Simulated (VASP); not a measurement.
Write the native input for VASP 6.6.1 that does the following.

```
Task                   : single point
Functional             : PBE
Potentials or basis    : VASP PAW PBE potentials, release 64 (K_sv, C)
Cutoff                 : 520 eV
k mesh                 : 4 × 4 × 2
Occupations            : gaussian, width 0.1 eV
Spin                   : no spin polarisation
Dipole correction      : no
Further INCAR settings : ALGO = Normal; EDIFF = 1e-06; NBANDS = 36
```

The structure of KC lies in POSCAR:

```
KC
1.0
    2.6004866760      0.0000000000     -4.0337289498
   -4.3964746797      3.0298327386      0.0167682990
    6.1924626834      6.0596654772      4.0001923517
K C
4 4
Direct
    0.8745653397      0.7487565981      0.1256217010
    0.3745653397      0.7487565981      0.6256217010
    0.6254346603      0.2512434019      0.3743782990
    0.1254346603      0.2512434019      0.8743782990
    0.5522262510      0.1044525019      0.0522262510
    0.0522262510      0.1044525019      0.5522262510
    0.9477737490      0.8955474981      0.4477737490
    0.4477737490      0.8955474981      0.9477737490
```

The input as run:

INCAR

```
PREC = Accurate
ENCUT = 520
EDIFF = 1E-6
ISMEAR = 0
SIGMA = 0.1
LREAL = F
LASPH = T
NELM = 60
ALGO = Normal
ISIF = 2
LWAVE = F
LCHARG = F
GGA = PE
NBANDS = 36
```

KPOINTS

```
regular mesh
0
Gamma
  4 4 2
```

Potentials or basis: VASP PAW PBE potentials, release 64 (K_sv, C).

Run with:

```sh
$ cat potpaw_PBE.64/K_sv/POTCAR potpaw_PBE.64/C/POTCAR > POTCAR
$ mpirun -np 1 vasp_std > vasp.out
```

It gave:

```
Pressure               : 0.1 GPa
Largest force          : 0.108 eV/Å
Band gap on the k mesh : 3.29 eV
```

Wall time 3.9 min on 1 thread of Oxide Virtual Turin-like Processor, with other jobs on the host, peak memory 0.34 GiB.
